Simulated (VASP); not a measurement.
Runs of VASP 6.6.1 on NaCl. The structure is that of space group P6_3/mmc (No. 194), or close to it. The cells are those of the table. 

```tsv
level	cell	k mesh	gap on the mesh (eV)	pressure (GPa)
PBE	a = 4.033, b = 4.033, c = 6.973 Å, angles 90.0, 90.0, 120.0°, 4 atoms	6 × 6 × 4	(a)	-1.2
r2SCAN	a = 3.931, b = 3.931, c = 6.804 Å, angles 90.0, 90.0, 120.0°, 4 atoms	6 × 6 × 4	5.77	-0.9
r2SCAN	a = 3.892, b = 3.892, c = 6.737 Å, angles 90.0, 90.0, 120.0°, 4 atoms	12 × 12 × 4	5.89	-0.2
r2SCAN	a = 3.853, b = 3.853, c = 6.669 Å, angles 90.0, 90.0, 120.0°, 4 atoms	6 × 6 × 4	(b)	0.7
PBE	a = 3.892, b = 3.892, c = 6.737 Å, angles 90.0, 90.0, 120.0°, 4 atoms	12 × 12 × 4	5.07	1.2
r2SCAN	a = 3.969, b = 3.969, c = 6.869 Å, angles 90.0, 90.0, 120.0°, 4 atoms	6 × 6 × 4	5.65	-1.5
PBE	a = 3.995, b = 3.995, c = 6.907 Å, angles 90.0, 90.0, 120.0°, 4 atoms	6 × 6 × 4	4.79	-0.7
PBE	a = 3.916, b = 3.916, c = 6.770 Å, angles 90.0, 90.0, 120.0°, 4 atoms	6 × 6 × 4	5.01	0.8
r2SCAN	a = 3.813, b = 3.813, c = 6.599 Å, angles 90.0, 90.0, 120.0°, 4 atoms	6 × 6 × 4	6.16	1.7
PBE	a = 3.955, b = 3.955, c = 6.839 Å, angles 90.0, 90.0, 120.0°, 4 atoms	6 × 6 × 4	4.90	0.0
PBE	a = 3.875, b = 3.875, c = 6.699 Å, angles 90.0, 90.0, 120.0°, 4 atoms	6 × 6 × 4	5.13	1.7
r2SCAN	a = 3.892, b = 3.892, c = 6.737 Å, angles 90.0, 90.0, 120.0°, 4 atoms	6 × 6 × 4	5.89	-0.2
```

Alike in all rows: task single point; potentials or basis VASP PAW PBE potentials, release 64 (Na_pv, Cl); no spin polarisation; cutoff (eV) 520; smearing gaussian 0.01 eV.

Problem. Estimate the missing entries.

Solution. (a) 4.69; (b) 6.02.

Caveats: the PAW data sets were made with another functional, which shifts forces and pressure a little (at least some runs).

A k mesh can miss the band edges.

Wall-clock times with 4 atoms in the input: PBE single point (6 runs), 13 to 41 s each; r2SCAN single point (6 runs), 54 s to 3.6 min each. They ran on one MPI rank of Intel Xeon 6975P-C (Granite Rapids). Launch command: `mpirun -np 1 vasp_std > vasp.out`. Each time covers all that its run computed. The hosts were shared with other jobs, which can slow a run.
